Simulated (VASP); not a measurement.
# Sc in VASP: single point with PBEsol+D3(BJ)

Aim: the single point of Sc with PBEsol+D3(BJ).

Everything below comes from runs of VASP 6.6.1. Logs are shortened: lines on timing, memory, paths and dates and some standing lists are left out, and cuts for length are marked.

## (1) The cell of the first run

The cell holds a slab with vacuum, 3 atoms: a = 3.217 Å, b = 3.217 Å, c = 25.048 Å, α = 90.00°, β = 90.00°, γ = 120.00°.

## (2) Single point, PBEsol+D3(BJ)

Contents of INCAR:

```
ALGO = Normal
DIPOL = 0.5 0.5 0.378
EDIFF = 1E-6
ENCUT = 400
GGA = PS
GGA_COMPAT = F
IDIPOL = 3
ISIF = 2
ISMEAR = 1
IVDW = 12
LASPH = T
LCHARG = F
LDIPOL = T
LREAL = F
LWAVE = F
NBANDS = 24
NELM = 120
NELMDL = -8
PREC = Accurate
SIGMA = 0.1
```

Contents of KPOINTS:

```
k-points
0
Gamma
  12 12 1
```

Contents of POSCAR:

```
Sc
1.0
    1.6085593344      2.7861064942      0.0000000000
   -3.2171186688      0.0000000000      0.0000000000
    0.0000000000      0.0000000000     25.0476862198
Sc
3
Direct
    0.3333333333      0.6666666667      0.2794669311
    0.6666666667      0.3333333333      0.3776564022
    0.3333333333      0.6666666667      0.4775154516
```

Potentials or basis: VASP PAW PBE potentials, release 64 (Sc_sv).

Launch:

```sh
> cat potpaw_PBE.64/Sc_sv/POTCAR > POTCAR
> mpirun -np 1 vasp_std > vasp.out
```

OUTCAR:

```text
EDIFF = 1E-6
   ENCUT = 400
   GGA = PS
   ISIF = 2
   ISMEAR = 1
   IVDW = 12
   LASPH = T
   LREAL = F
   NELM = 120
   NELMDL = -8
   PREC = Accurate
 IVDW          = 12

 ion  position               nearest neighbor table
   1  0.333  0.667  0.279-   2 3.08   2 3.08   2 3.08
   2  0.667  0.333  0.378-   1 3.08   1 3.08   1 3.08   3 3.12   3 3.12   3 3.12
   3  0.333  0.667  0.478-   2 3.12   2 3.12   2 3.12

  LATTYP: Found a hexagonal cell.
 ALAT       =     3.2171186688
 C/A-ratio  =     7.7857514124

  Lattice vectors:

 A1 = (   1.6085593344,   2.7861064942,   0.0000000000)
 A2 = (  -3.2171186688,   0.0000000000,   0.0000000000)
 A3 = (   0.0000000000,   0.0000000000,  25.0476862198)

Analysis of symmetry for initial positions (statically):
=====================================================================
 Subroutine PRICEL returns:
 Original cell was already a primitive cell.

 Routine SETGRP: Setting up the symmetry group for a
 hexagonal supercell.

 Subroutine GETGRP returns: Found  6 space group operations
 (whereof  6 operations were pure point group operations)
 out of a pool of 24 trial point group operations.

The static configuration has the point symmetry C_3v.

Analysis of symmetry for dynamics (positions and initial velocities):
=====================================================================
 Subroutine PRICEL returns:
 Original cell was already a primitive cell.

 Routine SETGRP: Setting up the symmetry group for a
 hexagonal supercell.

 Subroutine GETGRP returns: Found  6 space group operations
 (whereof  6 operations were pure point group operations)
 out of a pool of 24 trial point group operations.

The dynamic configuration has the point symmetry C_3v.

 Subroutine INISYM returns: Found  6 space group operations
 (whereof  6 operations are pure point group operations),
 and found     1 'primitive' translations

----------------------------------------------------------------------------------------

                                     Primitive cell

  volume of cell :     224.5083

  direct lattice vectors                    reciprocal lattice vectors
     1.608559334  2.786106494  0.000000000     0.000000000  0.358923825  0.000000000
    -3.217118669  0.000000000  0.000000000    -0.310837151  0.179461913  0.000000000
     0.000000000  0.000000000 25.047686220     0.000000000  0.000000000  0.039923847

  length of vectors
     3.217118669  3.217118669 25.047686220     0.358923825  0.358923825  0.039923847

  position of ions in fractional coordinates (direct lattice)
     0.333333333  0.666666667  0.279466931
     0.666666667  0.333333333  0.377656402
     0.333333333  0.666666667  0.477515452

  ion indices of the primitive-cell ions
   primitive index   ion index
                 1           1
                 2           2
                 3           3

----------------------------------------------------------------------------------------

 KPOINTS: k-points

Automatic generation of k-mesh.
 Grid dimensions read from file:
 generate k-points for:   12   12    1

 Generating k-lattice:

  Cartesian coordinates                     Fractional coordinates (reciprocal lattice)
     0.000000000  0.029910319  0.000000000     0.083333333  0.000000000  0.000000000
    -0.025903096  0.014955159  0.000000000    -0.000000000  0.083333333  0.000000000
     0.000000000  0.000000000  0.039923847     0.000000000  0.000000000  1.000000000

  Length of vectors
     0.029910319  0.029910319  0.039923847

  Shift w.r.t. Gamma in fractional coordinates (k-lattice)
     0.000000000  0.000000000  0.000000000

 Subroutine IBZKPT returns following result:
 ===========================================

 Found     19 irreducible k-points:

 Following reciprocal coordinates:
            Coordinates               Weight
  0.000000  0.000000  0.000000      1.000000
  0.083333  0.000000  0.000000      6.000000
  0.166667  0.000000  0.000000      6.000000
  0.250000  0.000000  0.000000      6.000000
  0.333333  0.000000  0.000000      6.000000
  0.416667  0.000000  0.000000      6.000000
[... 11 lines left out ...]
  0.333333  0.250000  0.000000     12.000000
  0.333333  0.333333  0.000000      2.000000
   k-points           NKPTS =     19   k-points in BZ     NKDIM =     19   number of bands    NBANDS=     24
   number of dos      NEDOS =    301   number of ions     NIONS =      3
   total plane-waves  NPLWV =  96768
   dimension x,y,z NGX =    24 NGY =   24 NGZ =  168
   dimension x,y,z NGXF=    48 NGYF=   48 NGZF=  336
   ions per type =               3
   NGX,Y,Z   is equivalent  to a cutoff of  12.40, 12.40, 11.15 a.u.
   NGXF,Y,Z  is equivalent  to a cutoff of  24.80, 24.80, 22.30 a.u.
 SYSTEM =  unknown system
   PREC   = accura    normal or accurate (medium, high low for compatibility)
   ISTART =      0    job   : 0-new  1-cont  2-samecut
   ICHARG =      2    charge: 1-file 2-atom 10-const
   ISPIN  =      1    spin polarized calculation?
   LNONCOLLINEAR =      F non collinear calculations
   LSORBIT =      F    spin-orbit coupling
   LASPH  =      T    aspherical Exc in radial PAW
   ENCUT  =  400.0 eV  29.40 Ry    5.42 a.u.   5.25  5.25 40.85*2*pi/ulx,y,z
   NELM   =    120;   NELMIN=  2; NELMDL= -8     # of ELM steps
   EDIFF  = 0.1E-05   stopping-criterion for ELM
   LREAL  =      F    real-space projection
   EDIFFG = 0.1E-04   stopping-criterion for IOM
   NSW    =      0    number of steps for IOM
   IBRION =     -1    ionic relax: 0-MD 1-quasi-New 2-CG
   NFREE  =      0    steps in history (QN), initial steepest desc. (CG)
   ISIF   =      2    stress and relaxation
   ISYM   =      2    0-nonsym 1-usesym 2-fastsym
   POTIM  = 0.5000    time-step for ionic-motion
   TEBEG  =    0.0;   TEEND  =   0.0 temperature during run
   PSTRESS=    0.0 pullay stress
   NELECT =      33.0000    total number of electrons
   NUPDOWN=      -1.0000    fix difference up-down
   EMIN   =  10.00;   EMAX   =-10.00  energy-range for DOS
   EFERMI =   0.00;   METHOD = LEGACY
   ISMEAR =     1;   SIGMA  =   0.10  broadening in eV -4-tet -1-fermi 0-gaus
   EFERMI_NEDOS =   21; number of points for ismear=-14 and -15
   IALGO  =     38    algorithm
   IMIX   =      4    mixing-type and parameters
     AMIX     =   0.40;   BMIX     =  1.00
     AMIX_MAG =   1.60;   BMIX_MAG =  1.00
  volume/ion in A,a.u.               =      74.84       505.02
  Fermi-wavevector in a.u.,A,eV,Ry     =   0.863977  1.632679 10.156146  0.746456
  Thomas-Fermi vector in A             =   1.982006
   LORBIT       =      0    0 simple, 1 ext, 2 COOP (PROOUT), +10 PAW based schemes
   GGA     = PS    functional components
   LHFCALC =     F    Hartree Fock is set to
   AEXX    =    0.0000 exact exchange contribution
   IVDW    =    12    specifies the selected vdW correction
   LEPSILON=     F    determine dielectric tensor
   LRPA    =     F    only Hartree local field effects (RPA)
 non-spin polarized calculation
 Methfessel and Paxton  Order N= 1 SIGMA  =   0.10
  energy-cutoff  :      400.00
  volume of cell :      224.51
 maximum number of plane-waves:      4108
 NGX is ok and might be reduce to    24

 dipolmoment           0.000000      0.000000     -0.006862 electrons x Angstroem

 number of electron      32.9999989 magnetization

 dipolmoment           0.000000      0.000000      0.001659 electrons x Angstroem

 Free energy of the ion-electron system (eV)
  ---------------------------------------------------
  ext. energy  EPLUGINS =         0.00000000
  ---------------------------------------------------
  free energy    TOTEN  =       -18.22363513 eV

  energy without entropy =      -18.22567566  energy(sigma->0) =      -18.22431531

 E-fermi :  -1.0713     XC(G=0):  -3.9203

 val. band max:       -1.0855905240   @ k =   0.1667   0.1667   0.0000
 cond. band min:      -1.0709763770   @ k =   0.0000   0.0000   0.0000
 fundamental gap:      0.0146141470
 Fermi energy:        -1.0713224440

 k-point     1 :       0.0000    0.0000    0.0000
  band No.  band energies     occupation
      1     -50.4231      2.00000
      2     -50.3795      2.00000
      3     -49.7509      2.00000
      4     -29.2591      2.00000
      5     -29.1855      2.00000
      6     -28.9497      2.00000
[... 16 lines left out ...]
     23       0.6554     -0.00000
     24       0.8942     -0.00000

 k-point     2 :       0.0833    0.0000    0.0000
  band No.  band energies     occupation
      1     -50.4198      2.00000
      2     -50.3762      2.00000
      3     -49.7479      2.00000
      4     -29.2526      2.00000
      5     -29.1829      2.00000
      6     -28.9749      2.00000
[... 16 lines left out ...]
     23       0.6603     -0.00000
     24       0.8851     -0.00000

 k-point     3 :       0.1667    0.0000    0.0000
  band No.  band energies     occupation
      1     -50.4108      2.00000
      2     -50.3671      2.00000
      3     -49.7394      2.00000
      4     -29.2349      2.00000
      5     -29.1762      2.00000
      6     -29.0427      2.00000
[... 16 lines left out ...]
     23       0.8659     -0.00000
     24       0.9419      0.00000
[... 379 lines left out ...]
 k-point    18 :       0.3333    0.2500    0.0000
  band No.  band energies     occupation
      1     -50.3689      2.00000
      2     -50.3248      2.00000
      3     -49.6997      2.00000
      4     -29.2501      2.00000
      5     -29.2106      2.00000
      6     -29.1679      2.00000
[... 16 lines left out ...]
     23       1.3201      0.00000
     24       2.0188      0.00000

 k-point    19 :       0.3333    0.3333    0.0000
  band No.  band energies     occupation
      1     -50.3673      2.00000
      2     -50.3232      2.00000
      3     -49.6982      2.00000
      4     -29.2121      2.00000
      5     -29.1993      2.00000
      6     -29.1674      2.00000
[... 16 lines left out ...]
     23       1.4366      0.00000
     24       2.0492      0.00000

------------------------ aborting loop because EDIFF is reached ----------------------------------------

 vacuum level on the upper side and lower side of the slab       (xc-potential included)        -0.210        -0.234

 Edisp (eV)   -0.83225

 E8    (eV) :    -0.6075

  FORCE on cell =-STRESS in cart. coord.  units (eV):
  Direction    XX          YY          ZZ          XY          YZ          ZX
  --------------------------------------------------------------------------------------
  -------------------------------------------------------------------------------------
  Total      -0.53353    -0.53353    -0.24894     0.00000     0.00000     0.00000
  in kB      -3.80745    -3.80745    -1.77652     0.00000     0.00000     0.00000
  external pressure =       -3.13 kB  Pullay stress =        0.00 kB

 VOLUME and BASIS-vectors are now :
 -----------------------------------------------------------------------------
  energy-cutoff  :      400.00
  volume of cell :      224.51
      direct lattice vectors                 reciprocal lattice vectors
     1.608559334  2.786106494  0.000000000     0.000000000  0.358923825  0.000000000
    -3.217118669  0.000000000  0.000000000    -0.310837151  0.179461913  0.000000000
     0.000000000  0.000000000 25.047686220     0.000000000  0.000000000  0.039923847

 POSITION                                       TOTAL-FORCE (eV/Angst)
 -----------------------------------------------------------------------------------
     -1.60856      0.92870      7.00000        -0.000000     -0.000000     -0.011435
      0.00000      1.85740      9.45942        -0.000000     -0.000000      0.097277
     -1.60856      0.92870     11.96066         0.000000      0.000000     -0.085843
 -----------------------------------------------------------------------------------
    total drift:                                0.000000      0.000000     -0.000175

  FREE ENERGIE OF THE ION-ELECTRON SYSTEM (eV)
  ---------------------------------------------------
  free  energy   TOTEN  =       -19.0558901135 eV

  energy  without entropy=      -19.0579306383  energy(sigma->0) =      -19.05657029

 vacuum level on the upper side and lower side of the slab         2.248         2.220
```

Wall time 3 min (1 thread of Intel Xeon (Emerald Rapids), shared host); peak memory 0.3 GiB.

What came out:

```yaml
Free_energy: -19.0559 eV
Largest_force: 0.097 eV/Å
Band_gap_on_the_k_mesh: zero (an odd number of electrons rules out a gap without spin polarisation)
Dispersion_energy_per_atom: -0.277 eV
```

Forces on the atoms (eV/Å):
```
Sc   0.000  0.000 -0.011
Sc   0.000  0.000  0.097
Sc   0.000  0.000 -0.086
```

Caveat: the PAW data sets were made with another functional, which shifts forces and pressure a little.
